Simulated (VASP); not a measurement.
# P (Imma) in VASP: single point with PBE-based screened hybrid with 25 % exact exchange

Aim: the single point of P with PBE-based screened hybrid with 25 % exact exchange.

All numbers are computed with VASP 6.6.1; they aren't measurements. Logs are shortened: lines on timing, memory, paths and dates and some standing lists are left out, and cuts for length are marked.

## (1) The cell of the first run

It takes space group Imma (No. 74, orthorhombic). The conventional cell has a = 3.383 Å, b = 5.030 Å, c = 3.718 Å, α = 90.00°, β = 90.00°, γ = 90.00°. P (site symmetry mm2) has 6 P at 2.24 to 2.82 Å within 3.0 Å.

## (2) Single point, PBE-based screened hybrid with 25 % exact exchange

POSCAR reads:

```
P
1.0
   -1.6915100431      2.5151650373      1.8589441358
    1.6915100431     -2.5151650373      1.8589441358
    1.6915100431      2.5151650373     -1.8589441358
P
2
Direct
    0.6966908900      0.9466908900      0.7500000000
    0.3033091100      0.0533091100      0.2500000000
```

INCAR.step1 reads:

```
SYSTEM = P
PREC = Accurate ; ENCUT = 520
EDIFF = 1E-5 ; ISMEAR = -1
SIGMA = 0.05 ; LREAL = .False.
LASPH = .True. ; NELM = 100
ALGO = Normal ; ISIF = 2
LWAVE = .True. ; LCHARG = .False.
GGA = PE ; NBANDS = 12
```

INCAR.step2 reads:

```
SYSTEM = P
PREC = Accurate ; ENCUT = 520
EDIFF = 1E-7 ; ISMEAR = -1
SIGMA = 0.05 ; LREAL = .False.
LASPH = .True. ; NELM = 100
ALGO = Normal ; ISIF = 2
LWAVE = .False. ; LCHARG = .False.
GGA = PE ; LHFCALC = .True.
AEXX = 0.25 ; HFSCREEN = 0.6
PRECFOCK = Normal ; ISTART = 1
NBANDS = 12
```

KPOINTS reads:

```
regular mesh
0
Gamma
  6 6 6
  0 0 0
```

Potentials or basis: VASP PAW PBE potentials, release 64 (P).

Run with:

```
cat potpaw_PBE.64/P/POTCAR > POTCAR
cp INCAR.step1 INCAR
mpirun -np 1 vasp_std > vasp.out
cp INCAR.step2 INCAR
mpirun -np 1 vasp_std > vasp.out
```

OUTCAR:

```text
SYSTEM = P
   PREC = Accurate
   ENCUT = 520
   EDIFF = 1E-7
   ISMEAR = -1
   LREAL = .False.
   LASPH = .True.
   NELM = 100
   ISIF = 2
   GGA = PE
   LHFCALC = .True.
   AEXX = 0.25
   HFSCREEN = 0.6
   PRECFOCK = Normal
   ISTART = 1

 ion  position               nearest neighbor table
   1  0.697  0.947  0.750-   2 2.24   2 2.24   2 2.55   2 2.55   2 2.82   2 2.82
   2  0.303  0.053  0.250-   1 2.24   1 2.24   1 2.55   1 2.55   1 2.82   1 2.82

  LATTYP: Found a body centered orthorhombic cell.
 ALAT       =     3.3830200862
 B/A-ratio  =     1.0989849829
 C/A-ratio  =     1.4869347348

  Lattice vectors:

 A1 = (   1.6915100431,  -2.5151650373,  -1.8589441358)
 A2 = (  -1.6915100431,  -2.5151650373,   1.8589441358)
 A3 = (  -1.6915100431,   2.5151650373,  -1.8589441358)

Analysis of symmetry for initial positions (statically):
=====================================================================
 Subroutine PRICEL returns:
 Original cell was already a primitive cell.

 Routine SETGRP: Setting up the symmetry group for a
 body centered orthorhombic supercell.

 Subroutine GETGRP returns: Found  8 space group operations
 (whereof  4 operations were pure point group operations)
 out of a pool of  8 trial point group operations.

The static configuration has the point symmetry C_2h.
 The point group associated with its full space group is D_2h.

Analysis of symmetry for dynamics (positions and initial velocities):
=====================================================================
 Subroutine PRICEL returns:
 Original cell was already a primitive cell.

 Routine SETGRP: Setting up the symmetry group for a
 body centered orthorhombic supercell.

 Subroutine GETGRP returns: Found  8 space group operations
 (whereof  4 operations were pure point group operations)
 out of a pool of  8 trial point group operations.

The dynamic configuration has the point symmetry C_2h.
 The point group associated with its full space group is D_2h.

 Subroutine INISYM returns: Found  8 space group operations
 (whereof  4 operations are pure point group operations),
 and found     1 'primitive' translations

----------------------------------------------------------------------------------------

                                     Primitive cell

  volume of cell :      31.6350

  direct lattice vectors                    reciprocal lattice vectors
    -1.691510043  2.515165037  1.858944136     0.000000000  0.198794112  0.268969890
     1.691510043 -2.515165037  1.858944136     0.295593870  0.000000000  0.268969890
     1.691510043  2.515165037 -1.858944136     0.295593870  0.198794112  0.000000000

  length of vectors
     3.555690466  3.555690466  3.555690466     0.334460612  0.399650520  0.356223013

  position of ions in fractional coordinates (direct lattice)
     0.696690890  0.946690890  0.750000000
     0.303309110  0.053309110  0.250000000

  ion indices of the primitive-cell ions
   primitive index   ion index
                 1           1
                 2           2

----------------------------------------------------------------------------------------

 KPOINTS: regular mesh

Automatic generation of k-mesh.
 Grid dimensions read from file:
 generate k-points for:    6    6    6

 Generating k-lattice:

  Cartesian coordinates                     Fractional coordinates (reciprocal lattice)
     0.000000000  0.033132352  0.044828315     0.166666667 -0.000000000  0.000000000
     0.049265645  0.000000000  0.044828315    -0.000000000  0.166666667  0.000000000
     0.049265645  0.033132352  0.000000000     0.000000000  0.000000000  0.166666667

  Length of vectors
     0.055743435  0.066608420  0.059370502

  Shift w.r.t. Gamma in fractional coordinates (k-lattice)
     0.000000000  0.000000000  0.000000000

 Subroutine IBZKPT returns following result:
 ===========================================

 Found     46 irreducible k-points:

 Following reciprocal coordinates:
            Coordinates               Weight
  0.000000  0.000000  0.000000      1.000000
  0.166667  0.000000  0.000000      4.000000
  0.333333  0.000000 -0.000000      4.000000
  0.500000 -0.000000  0.000000      2.000000
  0.000000  0.166667  0.000000      4.000000
  0.166667  0.166667  0.000000      8.000000
[... 16 lines left out ...]
 -0.166667  0.166667  0.166667      2.000000
  0.166667  0.333333  0.166667      4.000000
 [... further k-points ...]
   k-points           NKPTS =     46   k-points in BZ     NKDIM =    216   number of bands    NBANDS=     12
   number of dos      NEDOS =    301   number of ions     NIONS =      2
   total plane-waves  NPLWV =  21952
   dimension x,y,z NGX =    28 NGY =   28 NGZ =   28
   dimension x,y,z NGXF=    56 NGYF=   56 NGZF=   56
   ions per type =               2
   NGX,Y,Z   is equivalent  to a cutoff of  13.09, 13.09, 13.09 a.u.
   NGXF,Y,Z  is equivalent  to a cutoff of  26.18, 26.18, 26.18 a.u.
 SYSTEM =  P
   PREC   = accura    normal or accurate (medium, high low for compatibility)
   ISTART =      1    job   : 0-new  1-cont  2-samecut
   ICHARG =      0    charge: 1-file 2-atom 10-const
   ISPIN  =      1    spin polarized calculation?
   LNONCOLLINEAR =      F non collinear calculations
   LSORBIT =      F    spin-orbit coupling
   LASPH  =      T    aspherical Exc in radial PAW
   ENCUT  =  520.0 eV  38.22 Ry    6.18 a.u.   6.61  6.61  6.61*2*pi/ulx,y,z
   NELM   =    100;   NELMIN=  2; NELMDL=  0     # of ELM steps
   EDIFF  = 0.1E-06   stopping-criterion for ELM
   LREAL  =      F    real-space projection
   EDIFFG = 0.1E-05   stopping-criterion for IOM
   NSW    =      0    number of steps for IOM
   IBRION =     -1    ionic relax: 0-MD 1-quasi-New 2-CG
   NFREE  =      0    steps in history (QN), initial steepest desc. (CG)
   ISIF   =      2    stress and relaxation
   ISYM   =      3    0-nonsym 1-usesym 2-fastsym
   POTIM  = 0.5000    time-step for ionic-motion
   TEBEG  =    0.0;   TEEND  =   0.0 temperature during run
   PSTRESS=    0.0 pullay stress
   NELECT =      10.0000    total number of electrons
   NUPDOWN=      -1.0000    fix difference up-down
   EMIN   =  10.00;   EMAX   =-10.00  energy-range for DOS
   EFERMI =   0.00;   METHOD = LEGACY
   ISMEAR =    -1;   SIGMA  =   0.05  broadening in eV -4-tet -1-fermi 0-gaus
   EFERMI_NEDOS =   21; number of points for ismear=-14 and -15
   IALGO  =     38    algorithm
   IMIX   =      1    mixing-type and parameters
     AMIX     =   0.40;   BMIX     =  1.00
     AMIX_MAG =   1.60;   BMIX_MAG =  1.00
  volume/ion in A,a.u.               =      15.82       106.74
  Fermi-wavevector in a.u.,A,eV,Ry     =   1.115199  2.107421 16.921141  1.243669
  Thomas-Fermi vector in A             =   2.251801
   LORBIT       =      0    0 simple, 1 ext, 2 COOP (PROOUT), +10 PAW based schemes
   GGA     = PE    functional components
   LHFCALC =     T    Hartree Fock is set to
   PRECFOCK=normal    Normal, Fast or Accurate (Low or Medium for compatibility)
   ENCUT4O =  -1.0   cutoff for four orbital integrals eV
   NKREDX  =     1    reduce k-point grid by
   NKREDY  =     1    reduce k-point grid by
   NKREDZ  =     1    reduce k-point grid by
   AEXX    =    0.2500 exact exchange contribution
   HFSCREEN=    0.6000 screening length (either q_TF or 0.3 A-1)
   HFSCREENC=   0.6000 screening length for correlation (either q_TF or 0.3 A-1)
   ENCUTFOCK=  -1.0 apply spherical cutoff to Coloumb kernel
   IVDW    =     0    specifies the selected vdW correction
   LEPSILON=     F    determine dielectric tensor
   LRPA    =     F    only Hartree local field effects (RPA)
 non-spin polarized calculation
  energy-cutoff  :      520.00
  volume of cell :       31.63
 maximum number of plane-waves:       868
 NGX is ok and might be reduce to    28

 number of electron       9.9999999 magnetization

 number of electron      10.0000000 magnetization

 Free energy of the ion-electron system (eV)
  ---------------------------------------------------
  ext. energy  EPLUGINS =         0.00000000
  ---------------------------------------------------
  free energy    TOTEN  =       -11.45348671 eV

  energy without entropy =      -11.45008562  energy(sigma->0) =      -11.45178616

 E-fermi :   8.9168     XC(G=0):  -9.5296

 val. band max:        8.9160779742   @ k =   0.5000   0.5000   0.0000
 cond. band min:       9.2137778850   @ k =   0.5000   0.5000   0.5000
 fundamental gap:      0.2976999108
 Fermi energy:         8.9167587737

 k-point     1 :       0.0000    0.0000    0.0000
  band No.  band energies     occupation
      1      -8.5443      2.00000
      2       5.6384      2.00000
      3       5.7237      2.00000
      4       5.9051      2.00000
      5       6.6337      2.00000
      6      10.5814      0.00000
      7      11.6001      0.00000
      8      13.4522      0.00000
      9      14.3997      0.00000
     10      15.7322      0.00000
     11      16.0954      0.00000
     12      16.3288      0.00000

 k-point     2 :       0.1667    0.0000    0.0000
  band No.  band energies     occupation
      1      -8.1270      2.00000
      2       2.3191      2.00000
      3       5.7767      2.00000
      4       6.3070      2.00000
      5       8.0134      2.00000
      6      10.8924      0.00000
      7      11.3332      0.00000
      8      12.0254      0.00000
      9      14.5950      0.00000
     10      15.2498      0.00000
     11      15.7124      0.00000
     12      19.1475      0.00000
[... 301 lines left out ...]
 k-point    23 :      -0.1667    0.1667    0.1667
  band No.  band energies     occupation
      1      -7.1407      2.00000
      2       0.5654      2.00000
      3       4.5262      2.00000
      4       6.2905      2.00000
      5       7.2160      2.00000
      6       9.9545      0.00000
      7      10.7901      0.00000
      8      11.8762      0.00000
      9      13.8917      0.00000
     10      16.8924      0.00000
     11      18.3171      0.00000
     12      18.5164      0.00000

 k-point    24 :       0.1667    0.3333    0.1667
  band No.  band energies     occupation
      1      -3.7443      2.00000
      2      -2.4450      2.00000
      3       1.1494      2.00000
      4       2.1097      2.00000
      5       6.7643      2.00000
      6      10.9399      0.00000
      7      12.8668      0.00000
      8      16.5892      0.00000
      9      17.0453      0.00000
     10      17.7695      0.00000
     11      21.3711      0.00000
     12      23.3601      0.00000

 [... further k-points ...]

------------------------ aborting loop because EDIFF is reached ----------------------------------------

  FORCE on cell =-STRESS in cart. coord.  units (eV):
  Direction    XX          YY          ZZ          XY          YZ          ZX
  --------------------------------------------------------------------------------------
  -------------------------------------------------------------------------------------
  Total        0.0692630      0.2533102      0.0882185      0.0000000      0.0000000      0.0000000
  in kB        3.5078781     12.8290886      4.4678934      0.0000000      0.0000000      0.0000000
  external PRESSURE =       6.9349534 kB  Pullay stress =       0.0000000 kB

 VOLUME and BASIS-vectors are now :
 -----------------------------------------------------------------------------
  energy-cutoff  :      520.00
  volume of cell :       31.63
      direct lattice vectors                 reciprocal lattice vectors
    -1.691510043  2.515165037  1.858944136     0.000000000  0.198794112  0.268969890
     1.691510043 -2.515165037  1.858944136     0.295593870  0.000000000  0.268969890
     1.691510043  2.515165037 -1.858944136     0.295593870  0.198794112  0.000000000

 POSITION                                       TOTAL-FORCE (eV/Angst)
 -----------------------------------------------------------------------------------
      1.69151      1.25758      1.66075         0.000000     -0.000000      0.042350
      0.00000      1.25758      0.19820        -0.000000      0.000000     -0.042350
 -----------------------------------------------------------------------------------
    total drift:                               -0.000000     -0.000000      0.000000

  FREE ENERGIE OF THE ION-ELECTRON SYSTEM (eV)
  ---------------------------------------------------
  free  energy   TOTEN  =       -11.4534867057 eV

  energy  without entropy=      -11.4500856180  energy(sigma->0) =      -11.45178616
```

It took 63 min on 1 thread of Intel Xeon 8259CL, shared host; peak memory 0.27 GiB.

What came out:

```yaml
Free_energy: -11.4535 eV
Pressure: 0.7 GPa
Largest_force: 0.042 eV/Å
Band_gap_on_the_k_mesh: zero (bands 5 and 6 overlap by 0.81 eV)
```

Forces in eV/Å, atoms in the order of the input:
```
P    0.000  0.000  0.042
P    0.000  0.000 -0.042
```

Stress tensor (GPa, compression positive):
```
0.35 0.00 0.00
0.00 1.28 0.00
0.00 0.00 0.45
```

Caveat: the k points lie up to 0.37 Å⁻¹ apart, too coarse for converged energies and pressures of a metal; the PAW data sets were made with another functional, which shifts forces and pressure a little.

The gap in the log of VASP goes by the Fermi energy; the results here count the filled bands.